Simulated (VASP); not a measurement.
Input of a VASP 6.6.1 run:

Contents of POSCAR:

```
CsCl
1.0
    4.2000000000      0.0000000000      0.0000000000
    0.0000000000      4.2000000000      0.0000000000
    0.0000000000      0.0000000000      4.2000000000
Cs Cl
1 1
Direct
    0.0082478610      0.0082478610      0.0082478610
    0.5000000000      0.5000000000      0.5000000000
```

Contents of INCAR.step1:

```
SYSTEM = CsCl
PREC     = Accurate       ! precision mode
ENCUT    = 520            ! plane-wave cutoff, eV
EDIFF    = 1E-5           ! SCF threshold, eV
ISMEAR   = -1             ! smearing method
SIGMA    = 0.05           ! smearing width, eV
LREAL    = .FALSE.        ! projectors in reciprocal space
LASPH    = .TRUE.         ! aspherical terms in the spheres
NELM     = 80             ! most SCF steps
ALGO     = Normal         ! electronic algorithm
ISIF     = 2              ! what is computed and relaxed
LWAVE    = .TRUE.         ! write WAVECAR
LCHARG   = .FALSE.        ! write CHGCAR
NBANDS   = 15             ! bands
GGA      = PE             ! functional
```

The input INCAR.step2:

```
SYSTEM = CsCl
PREC     = Accurate       ! precision mode
ENCUT    = 520            ! plane-wave cutoff, eV
EDIFF    = 1E-6           ! SCF threshold, eV
ISMEAR   = -1             ! smearing method
SIGMA    = 0.05           ! smearing width, eV
LREAL    = .FALSE.        ! projectors in reciprocal space
LASPH    = .TRUE.         ! aspherical terms in the spheres
NELM     = 80             ! most SCF steps
ALGO     = Normal         ! electronic algorithm
ISIF     = 2              ! what is computed and relaxed
LWAVE    = .FALSE.        ! write WAVECAR
LCHARG   = .FALSE.        ! write CHGCAR
GGA      = PE             ! functional
LHFCALC  = .TRUE.         ! exact exchange
HFSCREEN = 0.2079         ! screening, 1/A
PRECFOCK = Normal       
NBANDS   = 15             ! bands
ISTART   = 1
```

The input KPOINTS:

```
Automatic mesh
0
G
  4 4 4
  0 0 0
```

Potentials or basis: VASP PAW PBE potentials, release 64 (Cs_sv, Cl).

Command:

```sh
$ cat potpaw_PBE.64/Cs_sv/POTCAR potpaw_PBE.64/Cl/POTCAR > POTCAR
$ cp INCAR.step1 INCAR
$ mpirun -np 1 vasp_std > vasp.out
$ cp INCAR.step2 INCAR
$ mpirun -np 1 vasp_std > vasp.out
```

**Question.** Estimate the band gap on the k mesh.

**Answer.** 6.32 eV, direct.

**Question.** What does it give for the pressure?

**Answer.** -0.3 GPa.

**Question.** What does it give for the largest force?

**Answer.** 0.036 eV/Å.

Forces in eV/Å, atoms in the order of the input:
```
Cs  -0.021 -0.021 -0.021
Cl   0.021  0.021  0.021
```

Caveat: the PAW data sets were made with another functional, which shifts forces and pressure a little; spin-orbit coupling is left out, which moves the levels of the heavy elements.

Timing: the HSE06 single point behind this (2 atoms in its input) took 3 min on one MPI rank of Intel Xeon Platinum 8559C (Emerald Rapids). The host was shared with other jobs.
